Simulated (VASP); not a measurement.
Fe:

```xyz
1
Lattice="-1.3498 1.3498 1.3498 1.3498 -1.3498 1.3498 1.3498 1.3498 -1.3498" Properties=species:S:1:pos:R:3 pbc="T T T"
Fe    0.0000    0.0000    0.0000
```

Program: VASP 6.6.1. Alike in all runs: task single point; level LDA; potentials or basis VASP PAW LDA potentials, release 64 (Fe); no spin polarisation; cell as given; k mesh 16 × 16 × 16; cutoff (eV) 600.

Question: Order these runs on this cell by their pressure, lowest first.
A. smearing gaussian 0.6 eV
B. smearing gaussian 1 eV
C. smearing methfessel-paxton 0.2 eV

Answer: C (-1.5 GPa), A (3.7 GPa), B (8.9 GPa).

Caveats: the run has no spin polarisation; the cell stands under pressure (at least some runs); so wide a smearing shifts energies and pressures (at least some runs).

Run times: 3 timed runs behind this (LDA single point) took 8.1 to 15 s of wall time each, on one MPI rank of Intel Xeon (Emerald Rapids) or Intel Xeon 8481C. Launch command: `mpirun -np 1 vasp_std > vasp.out`. The hosts were shared with other jobs.
